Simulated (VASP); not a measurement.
Wanted: the native input for a VASP 6.6.1 run.

```yaml
Task: relaxation of cell and atoms
Functional: PBE
Potentials_or_basis: VASP PAW PBE potentials, release 64 (Mg, Zr_sv, H)
Cutoff: 600 eV
k_mesh: 3 × 3 × 3
Occupations: gaussian, width 0.15 eV
Spin: no spin polarisation
Dipole_correction: no
Further_INCAR_settings: ALGO = Normal; EDIFF = 1e-07; IBRION = 2; EDIFFG = -0.08; NSW = 36; ISIF = 3
```

The structure of MgZrH4 lies in POSCAR:

```
MgZrH4
1.0
    3.5351531400      0.0000000000      0.0000000000
    0.0000000000      3.5351531400      0.0000000000
    0.0000000000      0.0000000000      5.0626059500
Mg Zr H
1 1 4
Direct
    0.0000000000      0.0000000000      0.0000000000
    0.5000000000      0.5000000000      0.0000000000
    0.7187552600      0.0000000000      0.5000000000
    0.2812447400      0.0000000000      0.5000000000
    0.0000000000      0.2812447400      0.5000000000
    0.0000000000      0.7187552600      0.5000000000
```

The cell was generated, and may not be a known phase.

One way to write it, as run:

INCAR

```
ALGO = Normal ; EDIFF = 1E-7
EDIFFG = -0.08 ; ENCUT = 600
GGA = PE ; GGA_COMPAT = F
IBRION = 2 ; ISIF = 3
ISMEAR = 0 ; LASPH = T
LCHARG = F ; LREAL = F
LWAVE = F ; NELM = 120
NELMIN = 4 ; NSW = 36
PREC = Accurate ; SIGMA = 0.15
```

KPOINTS

```
k-points
0
Gamma
  3 3 3
```

Potentials or basis: VASP PAW PBE potentials, release 64 (Mg, Zr_sv, H).

Command:

```sh
$ cat potpaw_PBE.64/Mg/POTCAR potpaw_PBE.64/Zr_sv/POTCAR potpaw_PBE.64/H/POTCAR > POTCAR
$ mpirun -np 1 vasp_std > vasp.out
```

It gave:

| Quantity | Value |
| --- | --- |
| Relaxed volume | 8.85 Å³/atom |
| Relaxed cell | a = 4.302 Å, b = 4.302 Å, c = 2.867 Å, α = 90.00°, β = 90.00°, γ = 90.00° |
| Space group after relaxing (to 0.1 Å) | P4/mmm (No. 123) |
| Energy gained by relaxing | 778.2 meV/atom |
| Ionic steps | 18 |
| Pressure after relaxing | -0.3 GPa |
| Largest force after relaxing | 0.020 eV/Å |
| Band gap on the k mesh | zero (bands 9 and 10 overlap by 1.08 eV) |

Caveat: the k points lie up to 0.73 Å⁻¹ apart in the final cell, too coarse for converged energies and pressures of a metal; the volume moved by over 15 % at a fixed basis, so the end points are rough.

Wall time 69 s on 1 thread of Intel Xeon 8481C, with other jobs on the host, peak memory 0.19 GiB.
